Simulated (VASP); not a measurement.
The system is CaI.

```xyz
2
Lattice="4.0475 0.0000 0.0000 -2.0238 3.5053 0.0000 0.0000 0.0000 6.0990" Properties=species:S:1:pos:R:3 pbc="T T T"
Ca    0.0000    0.0000    0.0000
I     0.0000    0.0000    3.0495
```

The cell was generated, and may not be a known phase.

| Item | Value |
| --- | --- |
| Program | VASP 6.6.1 |
| Task | relaxation of cell and atoms |
| Functional | PBE |
| Potentials or basis | VASP PAW PBE potentials, release 64 (Ca_sv, I) |
| Cutoff | 500 eV |
| k mesh | 6 × 6 × 4 |
| Occupations | gaussian, width 0.1 eV |
| Spin | no spin polarisation |

At the start: pressure 1.0 GPa; volume 43.26 Å³/atom.

Task: How do energy, volume and symmetry change on relaxing?

Result: Over 7 steps the energy falls by 70.6 meV/atom and the volume is 50.63 Å³/atom (+17.0 %); space group P6/mmm (No. 191, to 0.1 Å) before and after.

The path:
```
step  energy change (eV)  largest force (eV/Å)  pressure (GPa)  volume (Å³)
   1              0.0000                0.0000            1.00        86.53
   2             -0.0958                0.0000            1.52        89.79
   3             -0.0965                0.0000            1.65        90.22
   4             -0.1383                0.0000            0.24        98.18
   5             -0.1401                0.0000           -0.09       100.64
   6             -0.1401                0.0000           -0.06       100.43
   7             -0.1411                0.0000            0.02       101.26
```

Final structure:
```
CELL_PARAMETERS angstrom
4.42718 0.00000 0.00000
-2.21359 3.83405 0.00000
0.00000 0.00000 5.96580
ATOMIC_POSITIONS crystal
Ca 0.00000 0.00000 0.00000
I 0.00000 0.00000 0.50000
```

Caveat: the volume moved by over 15 % at a fixed basis, so the end points are rough; an odd number of electrons without spin polarisation forces a metal; a magnetic or distorted state may lie lower.

Run time: the PBE cell relaxation behind this (2 atoms in its input) needed 2.4 min of wall time on one MPI rank of Intel Xeon 8481C. Command: `mpirun -np 1 vasp_std > vasp.out`. The host was shared, so the time is rough.
